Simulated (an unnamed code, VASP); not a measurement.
One calculation of LaLuF2, two programs

File INCAR:

```
PREC = Accurate
ENCUT = 520
EDIFF = 1E-6
ISMEAR = 0
SIGMA = 0.1
LREAL = F
LASPH = T
NELM = 60
ALGO = Normal
ISIF = 2
LWAVE = F
LCHARG = T
GGA = PE
LELF = T
LVHAR = T
NBANDS = 33
```

File KPOINTS:

```
regular mesh
0
Gamma
  6 6 4
```

The input POSCAR:

```
LaLuF2
1.0
    3.1825330500     -1.6653481600      0.0000000000
    3.1825330500      1.6653481600      0.0000000000
   -1.5057914000      0.0000000000      7.1261198900
La Lu F
1 1 2
Direct
    0.5000000000      0.5000000000      0.5000000000
    0.0000000000      0.0000000000      0.0000000000
    0.1009910600      0.1009910600      0.3356169500
    0.8990089400      0.8990089400      0.6643830500
```

Input for the unnamed code:

```yaml
crystal:
  lattice:
    - [3.18253305, -1.66534816, 0.0]
    - [3.18253305, 1.66534816, 0.0]
    - [-1.5057914, 0.0, 7.12611989]
  atoms:
    - { symbol: La, position: [0.5, 0.5, 0.5] }
    - { symbol: Lu, position: [0.0, 0.0, 0.0] }
    - { symbol: F, position: [0.10099106, 0.10099106, 0.33561695] }
    - { symbol: F, position: [0.89900894, 0.89900894, 0.66438305] }
basis:
  ecutwfc: 420
kpoints:
  mp_grid: { grid: [6, 6, 4] }
hamiltonian:
  xc: pbe
scf:
  occupations: { method: gaussian, width: 0.1 }
  lower_state_search: "off"
output:
  forces: true
  stress: true
  eigenvalues: true
```

Change from the starting cell: species swapped into the MnAgO2 type (C2/m, No. 12).

Alike in both runs: task single point; functional PBE; k mesh 6 × 6 × 4; occupations gaussian, width 0.1 eV; no spin polarisation.

|  | VASP | unnamed code |
| --- | --- | --- |
| version | VASP 6.6.1 | unnamed code |
| potentials or method | VASP PAW PBE potentials, release 64 (La, Lu, F), cutoff 520 eV | scalar-relativistic, plane waves, PAW |
| valence electrons in the cell | 50 | 50 |

|  | VASP | unnamed code | unnamed code less VASP |
| --- | --- | --- | --- |
| gap on the k mesh at the Fermi level (eV) | none | none | - |
| pressure (GPa) | 20.2 | 20.3 | +0.19 |
| traceless stress, the component that is largest in VASP (GPa) | 15.71 | 15.80 | +0.091 |
| rms of the force components (eV/Å) | 1.155 | 1.167 | +0.0122 |

Atom by atom the forces differ by 0.013 eV/Å (rms over components). A gap of «none» marks a metal or a gap that the smearing closes.

Spin-orbit coupling is off throughout.

Time and hardware:

|  | unnamed code | VASP |
| --- | --- | --- |
| wall time | 8.7 s | not given |
| run on | 1 thread | 1 core |
| processor | Intel Xeon at 2.7 GHz | AMD EPYC 7R13 (Zen 3) |
| launch command | `dft run input.yaml --threads 1 --pin off --max-ram 2560MiB --backend cpu --events-out ev --progress --plain --runs-dir out` | `mpirun -np 1 vasp_std > vasp.out` |

Each time is that of a single run on a shared host, so it is rough. A run may also have computed things that aren't shown. The unnamed code was a development build.
